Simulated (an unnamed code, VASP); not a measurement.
## Two plane-wave programs on SnBrCl3

```xyz
5
Lattice="4.8725 0.0000 0.0000 0.0000 4.8725 0.0000 0.0000 0.0000 8.0353" Properties=species:S:1:pos:R:3 pbc="T T T"
Sn    2.4363    2.4363    3.5265
Br    0.0000    0.0000    7.4666
Cl    2.4363    0.0000    2.3378
Cl    0.0000    2.4363    2.3378
Cl    0.0000    0.0000    5.2890
```

Change from the starting cell: species swapped into the LaSiPt3 type (P4mm, No. 99).

Alike in both runs: functional PBE; k mesh 4 × 4 × 4; occupations gaussian, width 0.1 eV; no spin polarisation.

The unnamed code relaxed the structure, and its values are those at the end. VASP's run is a single point on that final structure, the one shown.

|  | VASP | unnamed code |
| --- | --- | --- |
| version | VASP 6.6.1 | unnamed code |
| potentials or method | VASP PAW PBE potentials, release 64 (Sn_d, Br, Cl) | scalar-relativistic, plane waves, PAW |
| plane-wave cutoff (eV) | 520 | 420 |
| valence electrons in the cell | 42 | 42 |

The unnamed code gave:

```
gap on the k mesh at the Fermi level (eV) : 1.66
least direct gap on the mesh (eV)         : 1.78
pressure (GPa)                            : 0.0
rms of the force components (eV/Å)        : 0.005
```

Problem. Estimate VASP's values.

Solution. gap on the k mesh at the Fermi level (eV): 1.66; least direct gap on the mesh (eV): 1.80; pressure (GPa): 0.0; rms of the force components (eV/Å): 0.013.

The functional is the same, so the differences come from potentials, cutoffs and numerics.

Run times:

|  | unnamed code | VASP |
| --- | --- | --- |
| wall time | 120 s | not given |
| run on | 1 thread | 1 core |
| processor | Intel Xeon Platinum 8488C (Sapphire Rapids) | Intel Xeon Platinum 8488C (Sapphire Rapids) |
| launch command | `dft run input.yaml --threads 1 --pin off --max-ram 2560MiB --backend cpu --events-out ev --progress --plain --runs-dir out` | `mpirun -np 1 vasp_std > vasp.out` |

Each time is that of a single run on a host shared with other jobs, which can slow it. The unnamed code's time covers its whole relaxation, of 19 steps. The unnamed code was a development build.
